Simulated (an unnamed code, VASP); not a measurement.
## One calculation of Fe4Si, two programs

Contents of INCAR:

```
ALGO = Normal
EDIFF = 1E-6
ENCUT = 690
GGA = PS
GGA_COMPAT = F
ISIF = 2
ISMEAR = -1
LASPH = T
LCHARG = F
LREAL = F
LWAVE = F
NBANDS = 42
NELM = 120
PREC = Accurate
SIGMA = 0.05
```

KPOINTS

```
k-points
0
Gamma
  11 11 11
```

The input POSCAR:

```
Fe4Si
1.0
    0.0000000000      2.0276100000      9.4663410000
    1.5219040000      0.0000000000      9.4663410000
    1.5219040000      2.0276100000      0.0000000000
Fe Si
4 1
Direct
    0.5940690000      0.5940690000      0.4059310000
    0.1979710000      0.1979710000      0.8020290000
    0.8020290000      0.8020290000      0.1979710000
    0.4059310000      0.4059310000      0.5940690000
    0.0000000000      0.0000000000      0.0000000000
```

File input.yaml:

```yaml
crystal:
  lattice:
    - [0.0, 2.02761, 9.466341]
    - [1.521904, 0.0, 9.466341]
    - [1.521904, 2.02761, 0.0]
  atoms:
    - { symbol: Fe, position: [0.594069, 0.594069, 0.405931] }
    - { symbol: Fe, position: [0.197971, 0.197971, 0.802029] }
    - { symbol: Fe, position: [0.802029, 0.802029, 0.197971] }
    - { symbol: Fe, position: [0.405931, 0.405931, 0.594069] }
    - { symbol: Si, position: [0.0, 0.0, 0.0] }
hamiltonian:
  xc: pbesol
  pseudopotentials: { kind: paw }
kpoints:
  mp_grid: { grid: [11, 11, 11] }
scf:
  occupations: { method: fermi_dirac, width: 0.05 }
output:
  forces: true
  stress: true
  eigenvalues: true
```

Alike in both runs: task single point; functional PBEsol; k mesh 11 × 11 × 11; occupations fermi-dirac, width 0.05 eV; no spin polarisation.

|  | VASP | unnamed code |
| --- | --- | --- |
| version | VASP 6.6.1 | unnamed code |
| potentials or method | VASP PAW PBE potentials, release 64 (Fe_sv, Si) | unnamed-code PAW |
| plane-wave cutoff (eV) | 690 | 420 |
| valence electrons in the cell | 68 | 68 |

```csv
,VASP,unnamed code,unnamed code less VASP
gap on the k mesh at the Fermi level (eV),none,none,-
pressure (GPa),-25.4,-24.4,+0.97
"traceless stress, the component that is largest in VASP (GPa)",9.87,9.88,+0.007
rms of the force components (eV/Å),0.238,0.231,-0.0066
```

VASP's potentials were made for PBE, not for PBEsol. Atom by atom the forces differ by 0.007 eV/Å (rms over components). A gap of «none» marks a metal or a gap that the smearing closes.

Cost of the runs:

|  | VASP | unnamed code |
| --- | --- | --- |
| wall time | not given | 16 s |
| run on | 1 core | 2 threads |
| processor | Intel Xeon Platinum 8488C (Sapphire Rapids) | Arm Neoverse V1 |
| launch command | `mpirun -np 1 vasp_std > vasp.out` | `dft run input.yaml --threads 2 --pin off --max-ram 5632MiB --backend cpu --events-out ev --progress --plain --runs-dir out` |

Each run was timed once on a host shared with other jobs, which can slow it. A time includes anything else that the run computed. The unnamed code was a development build. These times show the scale of the cost.
